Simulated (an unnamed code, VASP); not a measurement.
# Two plane-wave programs on SiGe

```xyz
4
Lattice="3.9044 0.0000 0.0000 -1.9522 3.3813 0.0000 0.0000 0.0000 6.4537" Properties=species:S:1:pos:R:3 pbc="T T T"
Si    1.9522    1.1271    5.6435
Si    0.0000    2.2542    2.4167
Ge    1.9522    1.1271    3.2303
Ge    0.0000    2.2542    0.0034
```

Alike in both runs: functional r2SCAN; k mesh 12 × 12 × 4; occupations gaussian, width 0.02 eV; no spin polarisation.

The unnamed code relaxed the structure, and its values are those at the end. VASP's run is a single point on that final structure, the one shown.

|  | VASP | unnamed code |
| --- | --- | --- |
| version | VASP 6.6.1 | unnamed code |
| potentials or method | VASP PAW PBE potentials, release 64 (Si, Ge_d) | scalar-relativistic, plane waves, PAW |
| plane-wave cutoff (eV) | 520 | 500 |
| valence electrons in the cell | 36 | 36 |

The unnamed code gave:

| Item | Value |
| --- | --- |
| gap on the k mesh at the Fermi level (eV) | 0.66 |
| least direct gap on the mesh (eV) | 0.79 |
| pressure (GPa) | 0.0 |

Q: What did VASP give for the same quantities?

A: gap on the k mesh at the Fermi level (eV): 0.66; least direct gap on the mesh (eV): 0.78; pressure (GPa): -0.1.

VASP's potentials were made for PBE, not for r2SCAN. The functional is the same, so the differences come from potentials, cutoffs and numerics.

Time and hardware:

|  | unnamed code | VASP |
| --- | --- | --- |
| wall time | 123 s | not given |
| run on | 1 thread | 1 core |
| processor | AMD EPYC (Zen 3) | Intel Xeon 8259CL |
| launch command | `dft run input.yaml --threads 1 --pin off --max-ram 2560MiB --backend cpu --events-out ev --progress --plain --runs-dir out` | `mpirun -np 1 vasp_std > vasp.out` |

Each run was timed once on a host shared with other jobs, which can slow it. The unnamed code's time covers its whole relaxation, of 4 steps. The unnamed code was a development build.
